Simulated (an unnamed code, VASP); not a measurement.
## One calculation of TlBr3, two programs

```
CELL_PARAMETERS angstrom
5.71371 0.00000 0.00000
0.00000 5.71371 0.00000
0.00000 0.00000 5.71371
ATOMIC_POSITIONS crystal
Tl 0.00000 0.00000 0.00000
Br 0.00000 0.50000 0.50000
Br 0.50000 0.00000 0.50000
Br 0.50000 0.50000 0.00000
```

Alike in both runs: task single point; functional r2SCAN; k mesh 4 × 4 × 4; occupations gaussian, width 0.1 eV; no spin polarisation.

|  | VASP | unnamed code |
| --- | --- | --- |
| version | VASP 6.6.1 | unnamed code |
| potentials or method | VASP PAW PBE potentials, release 64 (Tl_d, Br) | scalar-relativistic, plane waves, PAW |
| plane-wave cutoff (eV) | 520 | 500 |
| valence electrons in the cell | 34 | 34 |

```csv
,VASP,unnamed code,unnamed code less VASP
gap on the k mesh at the Fermi level (eV),none,none,-
pressure (GPa),-3.0,-3.0,+0.01
```

VASP's potentials were made for PBE, not for r2SCAN. A gap of «none» marks a metal or a gap that the smearing closes. The functional is the same, so the differences come from potentials, cutoffs and numerics.

Neither program's run includes spin-orbit coupling.

Run times:

|  | VASP | unnamed code |
| --- | --- | --- |
| wall time | not given | 9.3 s |
| run on | 1 core | 1 thread |
| processor | virtual AMD Turin | Arm Neoverse V2 |
| launch command | `mpirun -np 1 vasp_std > vasp.out` | `dft run input.yaml --threads 1 --pin off --max-ram 2560MiB --backend cpu --events-out ev --progress --plain --runs-dir out` |

Each run was timed once on a host shared with other jobs, which can slow it. A run may also have computed things that aren't shown. The unnamed code was a development build.
